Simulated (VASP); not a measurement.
# Bi2TeO4 (I4/mmm) in VASP: a series of runs, part 2 of 3

VASP 6.6.1. The steps go on from the part before.

## 3. Single point, PBE

This run uses another cell than the first one, of 17.41 Å³/atom.

INCAR reads:

```
ALGO = Normal
EDIFF = 1E-7
ENCUT = 520
GGA = PE
ISIF = 2
ISMEAR = 0
LASPH = T
LCHARG = F
LREAL = F
LWAVE = F
NBANDS = 39
NELM = 80
PREC = Accurate
SIGMA = 0.15
```

KPOINTS reads:

```
k-points
0
Gamma
  4 4 4
```

POSCAR reads:

```
Bi2TeO4
1.0
   -1.8465997951      1.8465997951      8.9365113529
    1.8465997951     -1.8465997951      8.9365113529
    1.8465997951      1.8465997951     -8.9365113529
Bi Te O
2 1 4
Direct
    0.6747193950      0.6747193950      0.0000000000
    0.3252806050      0.3252806050      0.0000000000
    0.0000000000      0.0000000000      0.0000000000
    0.8841340056      0.8841340056      0.0000000000
    0.1158659944      0.1158659944      0.0000000000
    0.7500000000      0.2500000000      0.5000000000
    0.2500000000      0.7500000000      0.5000000000
```

Potentials or basis: VASP PAW PBE potentials, release 64 (Bi_d, Te, O).

Started as:

```
> cat potpaw_PBE.64/Bi_d/POTCAR potpaw_PBE.64/Te/POTCAR potpaw_PBE.64/O/POTCAR > POTCAR
> mpirun -np 1 vasp_std > vasp.out
```

OUTCAR:

```text
EDIFF = 1E-7
   ENCUT = 520
   GGA = PE
   ISIF = 2
   ISMEAR = 0
   LASPH = T
   LREAL = F
   NELM = 80
   PREC = Accurate

 ion  position               nearest neighbor table
   1  0.675  0.675  0.000-   7 2.28   6 2.28   6 2.28   7 2.28   5 2.82   5 2.82   5 2.82   5 2.82
                             2 3.75   2 3.75   2 3.75   2 3.75
   2  0.325  0.325  0.000-   6 2.28   7 2.28   7 2.28   6 2.28   4 2.82   4 2.82   4 2.82   4 2.82
                             1 3.75   1 3.75   1 3.75   1 3.75
   3  0.000  0.000  0.000-   4 2.07   5 2.07
   4  0.884  0.884  0.000-   3 2.07   2 2.82   2 2.82   2 2.82   2 2.82
   5  0.116  0.116  0.000-   3 2.07   1 2.82   1 2.82   1 2.82   1 2.82
   6  0.750  0.250  0.500-   2 2.28   1 2.28   2 2.28   1 2.28
   7  0.250  0.750  0.500-   2 2.28   1 2.28   2 2.28   1 2.28

  LATTYP: Found a body centered tetragonal cell.
 ALAT       =     3.6931995902
 C/A-ratio  =     4.8394413216

  Lattice vectors:

 A1 = (  -1.8465997951,   1.8465997951,   8.9365113529)
 A2 = (   1.8465997951,  -1.8465997951,   8.9365113529)
 A3 = (   1.8465997951,   1.8465997951,  -8.9365113529)

Analysis of symmetry for initial positions (statically):
=====================================================================
 Subroutine PRICEL returns:
 Original cell was already a primitive cell.

 Routine SETGRP: Setting up the symmetry group for a
 body centered tetragonal supercell.

 Subroutine GETGRP returns: Found 16 space group operations
 (whereof 16 operations were pure point group operations)
 out of a pool of 16 trial point group operations.

The static configuration has the point symmetry D_4h.

Analysis of symmetry for dynamics (positions and initial velocities):
=====================================================================
 Subroutine PRICEL returns:
 Original cell was already a primitive cell.

 Routine SETGRP: Setting up the symmetry group for a
 body centered tetragonal supercell.

 Subroutine GETGRP returns: Found 16 space group operations
 (whereof 16 operations were pure point group operations)
 out of a pool of 16 trial point group operations.

The dynamic configuration has the point symmetry D_4h.

 Subroutine INISYM returns: Found 16 space group operations
 (whereof 16 operations are pure point group operations),
 and found     1 'primitive' translations

----------------------------------------------------------------------------------------

                                     Primitive cell

  volume of cell :     121.8915

  direct lattice vectors                    reciprocal lattice vectors
    -1.846599795  1.846599795  8.936511353     0.000000000  0.270767928  0.055950245
     1.846599795 -1.846599795  8.936511353     0.270767928  0.000000000  0.055950245
     1.846599795  1.846599795 -8.936511353     0.270767928  0.270767928  0.000000000

  length of vectors
     9.310268351  9.310268351  9.310268351     0.276488156  0.276488156  0.382923676

  position of ions in fractional coordinates (direct lattice)
     0.674719395  0.674719395  0.000000000
     0.325280605  0.325280605  0.000000000
     0.000000000  0.000000000  0.000000000
     0.884134006  0.884134006  0.000000000
     0.115865994  0.115865994  0.000000000
     0.750000000  0.250000000  0.500000000
[... 48 lines left out ...]
 -0.250000  0.250000  0.250000      4.000000
  0.500000  0.500000  0.250000      4.000000
 -0.250000  0.500000  0.250000      8.000000
 -0.250000 -0.250000  0.250000      2.000000
  0.500000  0.500000  0.500000      1.000000
   k-points           NKPTS =     13   k-points in BZ     NKDIM =     13   number of bands    NBANDS=     39
   number of dos      NEDOS =    301   number of ions     NIONS =      7
   total plane-waves  NPLWV = 343000
   dimension x,y,z NGX =    70 NGY =   70 NGZ =   70
   dimension x,y,z NGXF=   140 NGYF=  140 NGZF=  140
   ions per type =               2   1   4
   NGX,Y,Z   is equivalent  to a cutoff of  12.50, 12.50, 12.50 a.u.
   NGXF,Y,Z  is equivalent  to a cutoff of  25.00, 25.00, 25.00 a.u.
 SYSTEM =  unknown system
   PREC   = accura    normal or accurate (medium, high low for compatibility)
   ISTART =      0    job   : 0-new  1-cont  2-samecut
   ICHARG =      2    charge: 1-file 2-atom 10-const
   ISPIN  =      1    spin polarized calculation?
   LNONCOLLINEAR =      F non collinear calculations
   LSORBIT =      F    spin-orbit coupling
   LASPH  =      T    aspherical Exc in radial PAW
   ENCUT  =  520.0 eV  38.22 Ry    6.18 a.u.  17.31 17.31 17.31*2*pi/ulx,y,z
   NELM   =     80;   NELMIN=  2; NELMDL= -5     # of ELM steps
   EDIFF  = 0.1E-06   stopping-criterion for ELM
   LREAL  =      F    real-space projection
   EDIFFG = 0.1E-05   stopping-criterion for IOM
   NSW    =      0    number of steps for IOM
   IBRION =     -1    ionic relax: 0-MD 1-quasi-New 2-CG
   NFREE  =      0    steps in history (QN), initial steepest desc. (CG)
   ISIF   =      2    stress and relaxation
   ISYM   =      2    0-nonsym 1-usesym 2-fastsym
   POTIM  = 0.5000    time-step for ionic-motion
   TEBEG  =    0.0;   TEEND  =   0.0 temperature during run
   PSTRESS=    0.0 pullay stress
   NELECT =      60.0000    total number of electrons
   NUPDOWN=      -1.0000    fix difference up-down
   EMIN   =  10.00;   EMAX   =-10.00  energy-range for DOS
   EFERMI =   0.00;   METHOD = LEGACY
   ISMEAR =     0;   SIGMA  =   0.15  broadening in eV -4-tet -1-fermi 0-gaus
   EFERMI_NEDOS =   21; number of points for ismear=-14 and -15
   IALGO  =     38    algorithm
   IMIX   =      4    mixing-type and parameters
     AMIX     =   0.40;   BMIX     =  1.00
     AMIX_MAG =   1.60;   BMIX_MAG =  1.00
  volume/ion in A,a.u.               =      17.41       117.51
  Fermi-wavevector in a.u.,A,eV,Ry     =   1.292610  2.442678 22.733154  1.670840
  Thomas-Fermi vector in A             =   2.424307
   LORBIT       =      0    0 simple, 1 ext, 2 COOP (PROOUT), +10 PAW based schemes
   GGA     = PE    functional components
   LHFCALC =     F    Hartree Fock is set to
   AEXX    =    0.0000 exact exchange contribution
   IVDW    =     0    specifies the selected vdW correction
   LEPSILON=     F    determine dielectric tensor
   LRPA    =     F    only Hartree local field effects (RPA)
 non-spin polarized calculation
 Gauss-broadening in eV      SIGMA  =   0.15
  energy-cutoff  :      520.00
  volume of cell :      121.89
 maximum number of plane-waves:      3306
 NGX is ok and might be reduce to    70
   NGX = 35   NGY = 35   NGZ = 35

 number of electron      60.0000001 magnetization

 Free energy of the ion-electron system (eV)
  ---------------------------------------------------
  ext. energy  EPLUGINS =         0.00000000
  ---------------------------------------------------
  free energy    TOTEN  =       -37.21777889 eV

  energy without entropy =      -37.17739470  energy(sigma->0) =      -37.19758680

 E-fermi :   6.0714     XC(G=0): -10.2530

 val. band max:        6.0015908323   @ k =   0.2500  -0.0000   0.0000
 cond. band min:       6.1025050291   @ k =  -0.2500   0.2500   0.0000
 fundamental gap:      0.1009141968
 Fermi energy:         6.0714499881

 k-point     1 :       0.0000    0.0000    0.0000
  band No.  band energies     occupation
      1     -16.8699      2.00000
      2     -16.6712      2.00000
      3     -16.6090      2.00000
      4     -16.6090      2.00000
      5     -16.6052      2.00000
      6     -16.5775      2.00000
[... 535 lines left out ...]
     38      12.5771      0.00000
     39      12.8528      0.00000

------------------------ aborting loop because EDIFF is reached ----------------------------------------

  FORCE on cell =-STRESS in cart. coord.  units (eV):
  Direction    XX          YY          ZZ          XY          YZ          ZX
  --------------------------------------------------------------------------------------
  -------------------------------------------------------------------------------------
  Total        0.1001861      0.1001861      0.0785622      0.0000000     -0.0000000      0.0000000
  in kB        1.3168742      1.3168742      1.0326442      0.0000000     -0.0000000      0.0000000
  external PRESSURE =       1.2221309 kB  Pullay stress =       0.0000000 kB

 VOLUME and BASIS-vectors are now :
 -----------------------------------------------------------------------------
  energy-cutoff  :      520.00
  volume of cell :      121.89
      direct lattice vectors                 reciprocal lattice vectors
    -1.846599795  1.846599795  8.936511353     0.000000000  0.270767928  0.055950245
     1.846599795 -1.846599795  8.936511353     0.270767928  0.000000000  0.055950245
     1.846599795  1.846599795 -8.936511353     0.270767928  0.270767928  0.000000000

 POSITION                                       TOTAL-FORCE (eV/Angst)
 -----------------------------------------------------------------------------------
      0.00000      0.00000     12.05928         0.000000      0.000000     -0.058596
      0.00000      0.00000      5.81375        -0.000000     -0.000000      0.058596
      0.00000      0.00000      0.00000         0.000000      0.000000      0.000000
      0.00000      0.00000     15.80215        -0.000000     -0.000000      0.018910
      0.00000      0.00000      2.07088         0.000000      0.000000     -0.018910
     -0.00000      1.84660      4.46826         0.000000      0.000000      0.000000
      1.84660     -0.00000      4.46826         0.000000      0.000000      0.000000
 -----------------------------------------------------------------------------------
    total drift:                                0.000000      0.000000     -0.000000

  FREE ENERGIE OF THE ION-ELECTRON SYSTEM (eV)
  ---------------------------------------------------
  free  energy   TOTEN  =       -37.2177788924 eV

  energy  without entropy=      -37.1773947007  energy(sigma->0) =      -37.19758680
```

OSZICAR:

```text
N       E                     dE             d eps       ncg     rms          rms(c)
DAV:   1     0.708111669354E+03    0.70811E+03   -0.29497E+04  1014   0.173E+03
DAV:   2     0.609896667746E+02   -0.64712E+03   -0.62078E+03  1069   0.487E+02
DAV:   3    -0.398431532945E+02   -0.10083E+03   -0.97183E+02  1246   0.193E+02
DAV:   4    -0.454026688302E+02   -0.55595E+01   -0.54993E+01  1184   0.468E+01
DAV:   5    -0.456043086932E+02   -0.20164E+00   -0.20159E+00  1387   0.941E+00    0.205E+01
DAV:   6    -0.376017302093E+02    0.80026E+01   -0.42578E+01  1497   0.557E+01    0.942E+00
DAV:   7    -0.373024942812E+02    0.29924E+00   -0.74954E+00  1084   0.133E+01    0.755E+00
DAV:   8    -0.372489354247E+02    0.53559E-01   -0.48373E-01  1280   0.418E+00    0.480E+00
DAV:   9    -0.372227392340E+02    0.26196E-01   -0.24361E-01  1140   0.289E+00    0.111E+00
DAV:  10    -0.372169159213E+02    0.58233E-02   -0.35648E-02  1183   0.118E+00    0.765E-01
DAV:  11    -0.372184422790E+02   -0.15264E-02   -0.57602E-03  1167   0.424E-01    0.275E-01
DAV:  12    -0.372177977166E+02    0.64456E-03   -0.41286E-03  1350   0.348E-01    0.423E-02
DAV:  13    -0.372177747886E+02    0.22928E-04   -0.40571E-04  1057   0.997E-02    0.736E-02
DAV:  14    -0.372177707138E+02    0.40748E-05   -0.28223E-05  1351   0.250E-02    0.350E-02
DAV:  15    -0.372177788088E+02   -0.80950E-05   -0.21988E-05  1063   0.253E-02    0.434E-03
DAV:  16    -0.372177788867E+02   -0.77926E-07   -0.25010E-06  1090   0.840E-03    0.233E-03
DAV:  17    -0.372177788924E+02   -0.57425E-08   -0.25437E-07   947   0.379E-03
   1 F= -.37217779E+02 E0= -.37197587E+02  d E =-.403842E-01
```

It took 4.1 min on 1 thread of Intel Xeon 6975P-C (Granite Rapids), shared host; peak memory 0.68 GiB.

Results:

- Free energy: -37.2178 eV
- Pressure: 0.1 GPa
- Largest force: 0.059 eV/Å
- Band gap on the k mesh: zero (bands 30 and 31 overlap by 2.14 eV)

Forces on the atoms (eV/Å):
```
Bi   0.000  0.000 -0.059
Bi   0.000  0.000  0.059
Te   0.000  0.000  0.000
O    0.000  0.000  0.019
O    0.000  0.000 -0.019
O    0.000  0.000  0.000
O    0.000  0.000  0.000
```

Caveat: the k points lie up to 0.43 Å⁻¹ apart, too coarse for converged energies and pressures of a metal; spin-orbit coupling is left out, which moves the levels of the heavy elements.

(Part 2 of 3 ends here.)

The gap in the log of VASP goes by the Fermi energy; the results here count the filled bands.